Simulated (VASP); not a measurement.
# Ir3Pt (Fm-3m) in VASP: further runs, part 2 of 2

VASP 6.6.1. Earlier steps stand in the parts before.

## 4. Single point, PBE

This run uses another cell than the first one, of 15.25 Å³/atom.

Input file INCAR:

```
  ALGO = Normal
  EDIFF = 1E-6
  ENCUT = 500
  GGA = PE
  GGA_COMPAT = False
  ISIF = 2
  ISMEAR = 0
  LASPH = True
  LCHARG = False
  LREAL = False
  LWAVE = False
  NBANDS = 26
  NELM = 120
  PREC = Accurate
  SIGMA = 0.1
```

Input file KPOINTS:

```
k-points
0
Gamma
  6 6 6
```

Input file POSCAR:

```
Ir3Pt
1.0
    0.0000000000      3.1244234010      3.1244234010
    3.1244234010      0.0000000000      3.1244234010
    3.1244234010      3.1244234010      0.0000000000
Ir Pt
3 1
Direct
    0.2500000000      0.2500000000      0.2500000000
    0.7500000000      0.7500000000      0.7500000000
    0.5000000000      0.5000000000      0.5000000000
    0.0000000000      0.0000000000      0.0000000000
```

Potentials or basis: VASP PAW PBE potentials, release 64 (Ir, Pt).

Launch:

```sh
cat potpaw_PBE.64/Ir/POTCAR potpaw_PBE.64/Pt/POTCAR > POTCAR
mpirun -np 1 vasp_std > vasp.out
```

OUTCAR:

```text
EDIFF = 1E-6
   ENCUT = 500
   GGA = PE
   ISIF = 2
   ISMEAR = 0
   LASPH = True
   LREAL = False
   NELM = 120
   PREC = Accurate

 ion  position               nearest neighbor table
   1  0.250  0.250  0.250-   4 2.71   4 2.71   4 2.71   3 2.71   4 2.71   3 2.71   3 2.71   3 2.71
                             2 3.12   2 3.12   2 3.12   2 3.12   2 3.12   2 3.12
   2  0.750  0.750  0.750-   3 2.71   3 2.71   3 2.71   3 2.71   4 2.71   4 2.71   4 2.71   4 2.71
                             1 3.12   1 3.12   1 3.12   1 3.12   1 3.12   1 3.12
   3  0.500  0.500  0.500-   1 2.71   1 2.71   1 2.71   1 2.71   2 2.71   2 2.71   2 2.71   2 2.71
                             4 3.12   4 3.12   4 3.12   4 3.12   4 3.12   4 3.12
   4  0.000  0.000  0.000-   2 2.71   2 2.71   2 2.71   1 2.71   2 2.71   1 2.71   1 2.71   1 2.71
                             3 3.12   3 3.12   3 3.12   3 3.12   3 3.12   3 3.12

  LATTYP: Found a face centered cubic cell.
 ALAT       =     6.2488468020

  Lattice vectors:

 A1 = (   0.0000000000,   3.1244234010,   3.1244234010)
 A2 = (   3.1244234010,   0.0000000000,   3.1244234010)
 A3 = (   3.1244234010,   3.1244234010,   0.0000000000)

Analysis of symmetry for initial positions (statically):
=====================================================================
 Subroutine PRICEL returns:
 Original cell was already a primitive cell.

 Routine SETGRP: Setting up the symmetry group for a
 face centered cubic supercell.

 Subroutine GETGRP returns: Found 48 space group operations
 (whereof 48 operations were pure point group operations)
 out of a pool of 48 trial point group operations.

The static configuration has the point symmetry O_h .

Analysis of symmetry for dynamics (positions and initial velocities):
=====================================================================
 Subroutine PRICEL returns:
 Original cell was already a primitive cell.

 Routine SETGRP: Setting up the symmetry group for a
 face centered cubic supercell.

[... 118 lines left out ...]
     AMIX     =   0.40;   BMIX     =  1.00
     AMIX_MAG =   1.60;   BMIX_MAG =  1.00
  volume/ion in A,a.u.               =      15.25       102.91
  Fermi-wavevector in a.u.,A,eV,Ry     =   1.385784  2.618752 26.128589  1.920397
  Thomas-Fermi vector in A             =   2.510161
   LORBIT       =      0    0 simple, 1 ext, 2 COOP (PROOUT), +10 PAW based schemes
   GGA     = PE    functional components
   LHFCALC =     F    Hartree Fock is set to
   AEXX    =    0.0000 exact exchange contribution
   IVDW    =     0    specifies the selected vdW correction
   LEPSILON=     F    determine dielectric tensor
   LRPA    =     F    only Hartree local field effects (RPA)
 non-spin polarized calculation
 Gauss-broadening in eV      SIGMA  =   0.10
  energy-cutoff  :      500.00
  volume of cell :       61.00
 maximum number of plane-waves:      1572
   NGX = 17   NGY = 17   NGZ = 17

 number of electron      36.9999999 magnetization

 Free energy of the ion-electron system (eV)
  ---------------------------------------------------
  ext. energy  EPLUGINS =         0.00000000
  ---------------------------------------------------
  free energy    TOTEN  =       -30.53734052 eV

  energy without entropy =      -30.48029513  energy(sigma->0) =      -30.50881783

 E-fermi :   9.3686     XC(G=0): -13.4965

 val. band max:        9.3661064397   @ k =   0.5000   0.3333   0.1667
 cond. band min:       9.3767329922   @ k =   0.1667   0.0000   0.0000
 fundamental gap:      0.0106265525
 Fermi energy:         9.3685632282

 k-point     1 :       0.0000    0.0000    0.0000
  band No.  band energies     occupation
      1      -0.6330      2.00000
      2       2.9163      2.00000
      3       2.9163      2.00000
      4       4.8891      2.00000
      5       4.8891      2.00000
      6       4.8891      2.00000
[... 453 lines left out ...]
     25      18.2268      0.00000
     26      18.2292      0.00000

------------------------ aborting loop because EDIFF is reached ----------------------------------------

  FORCE on cell =-STRESS in cart. coord.  units (eV):
  Direction    XX          YY          ZZ          XY          YZ          ZX
  --------------------------------------------------------------------------------------
  -------------------------------------------------------------------------------------
  Total        0.0531466      0.0531466      0.0531466     -0.0000000     -0.0000000      0.0000000
  in kB        1.3958734      1.3958734      1.3958734     -0.0000000     -0.0000000      0.0000000
  external PRESSURE =       1.3958734 kB  Pullay stress =       0.0000000 kB

 VOLUME and BASIS-vectors are now :
 -----------------------------------------------------------------------------
  energy-cutoff  :      500.00
  volume of cell :       61.00
      direct lattice vectors                 reciprocal lattice vectors
     0.000000000  3.124423401  3.124423401    -0.160029527  0.160029527  0.160029527
     3.124423401  0.000000000  3.124423401     0.160029527 -0.160029527  0.160029527
     3.124423401  3.124423401  0.000000000     0.160029527  0.160029527 -0.160029527

 POSITION                                       TOTAL-FORCE (eV/Angst)
 -----------------------------------------------------------------------------------
      1.56221      1.56221      1.56221        -0.000000     -0.000000      0.000000
      4.68664      4.68664      4.68664        -0.000000      0.000000     -0.000000
      3.12442      3.12442      3.12442         0.000000     -0.000000      0.000000
      0.00000      0.00000      0.00000         0.000000     -0.000000      0.000000
 -----------------------------------------------------------------------------------
    total drift:                                0.000000     -0.000000      0.000000

  FREE ENERGIE OF THE ION-ELECTRON SYSTEM (eV)
  ---------------------------------------------------
  free  energy   TOTEN  =       -30.5373405221 eV

  energy  without entropy=      -30.4802951290  energy(sigma->0) =      -30.50881783
```

OSZICAR:

```text
N       E                     dE             d eps       ncg     rms          rms(c)
DAV:   1     0.346673460513E+03    0.34667E+03   -0.16096E+04   832   0.133E+03
DAV:   2    -0.128749623571E+02   -0.35955E+03   -0.34107E+03   838   0.396E+02
DAV:   3    -0.315955525282E+02   -0.18721E+02   -0.17526E+02   982   0.931E+01
DAV:   4    -0.323393062530E+02   -0.74375E+00   -0.72576E+00   936   0.168E+01
DAV:   5    -0.323547873337E+02   -0.15481E-01   -0.15472E-01   938   0.252E+00    0.259E+01
DAV:   6    -0.312737720032E+02    0.10810E+01   -0.70809E+00   986   0.196E+01    0.150E+01
DAV:   7    -0.319672523661E+02   -0.69348E+00   -0.20682E+01  1184   0.315E+01    0.137E+01
DAV:   8    -0.307612787752E+02    0.12060E+01   -0.18935E+00  1178   0.161E+01    0.450E+00
DAV:   9    -0.305530857196E+02    0.20819E+00   -0.44938E-01  1206   0.636E+00    0.160E+00
DAV:  10    -0.305449342349E+02    0.81515E-02   -0.96830E-02  1252   0.306E+00    0.149E+00
DAV:  11    -0.305416697298E+02    0.32645E-02   -0.60933E-02  1136   0.252E+00    0.665E-01
DAV:  12    -0.305380806984E+02    0.35890E-02   -0.47468E-03  1058   0.796E-01    0.283E-01
DAV:  13    -0.305373500223E+02    0.73068E-03   -0.19334E-03  1198   0.393E-01    0.374E-02
DAV:  14    -0.305373412995E+02    0.87229E-05   -0.76716E-05   890   0.764E-02    0.149E-02
DAV:  15    -0.305373459053E+02   -0.46059E-05   -0.21624E-05  1072   0.371E-02    0.239E-02
DAV:  16    -0.305373406491E+02    0.52562E-05   -0.13259E-05   772   0.324E-02    0.175E-03
DAV:  17    -0.305373405221E+02    0.12703E-06   -0.66770E-07   458   0.556E-03
   1 F= -.30537341E+02 E0= -.30508818E+02  d E =-.570454E-01
```

stdout:

```text
POSCAR found type information on POSCAR IrPt
 POSCAR found :  2 types and       4 ions
 scaLAPACK will be used
 LDA part: xc-table for (Slater+PW92), standard interpolation
 POSCAR, INCAR and KPOINTS ok, starting setup
 FFT: planning ... GRIDC
 FFT: planning ... GRID_SOFT
 FFT: planning ... GRID
 WAVECAR not read
 entering main loop
```

Wall time 20 s (1 thread of Intel Xeon 8481C, shared host); peak memory 0.18 GiB.

What came out:

| Property | Result |
| --- | --- |
| Free energy | -30.5373 eV |
| Pressure | 0.1 GPa |
| Band gap on the k mesh | zero (an odd number of electrons rules out a gap without spin polarisation) |

Levels at points of the mesh, in eV from the Fermi level:
| k point | band 17 | band 18 | band 19 | band 20 | band 21 | band 22 |
| --- | --- | --- | --- | --- | --- | --- |
| (0.00, 0.00, 0.00) | 0.12 | 0.12 | 1.27 | 1.27 | 1.27 | 5.05 |
| (0.50, 0.00, 0.00) | -0.32 | -0.32 | 0.14 | 0.14 | 0.44 | 0.91 |
| (0.50, 0.50, 0.00) | -0.31 | 0.03 | 0.10 | 0.10 | 0.47 | 0.71 |

Caveat: spin-orbit coupling is left out, which moves the levels of the heavy elements.

## 5. Summary

| spin | cell | gap on the mesh (eV) | pressure (GPa) |
| --- | --- | --- | --- |
| off | a = 4.493 Å, angles 60.0°, 4 atoms | none | -12.6 |
| collinear | a = 4.419 Å, angles 60.0°, 4 atoms | none | 0.6 |
| off | a = 4.419 Å, angles 60.0°, 4 atoms | none | 0.1 |

Alike in all rows: task single point; level PBE; potentials or basis VASP PAW PBE potentials, release 64 (Ir, Pt); k mesh 6 × 6 × 6; cutoff (eV) 500; smearing gaussian 0.1 eV.

Caveats: spin-orbit coupling is left out, which moves the levels of the heavy elements; the cell stands under tension (at least some runs).

Total energies depend on the potentials used, so only differences within one code and one set of settings carry meaning.
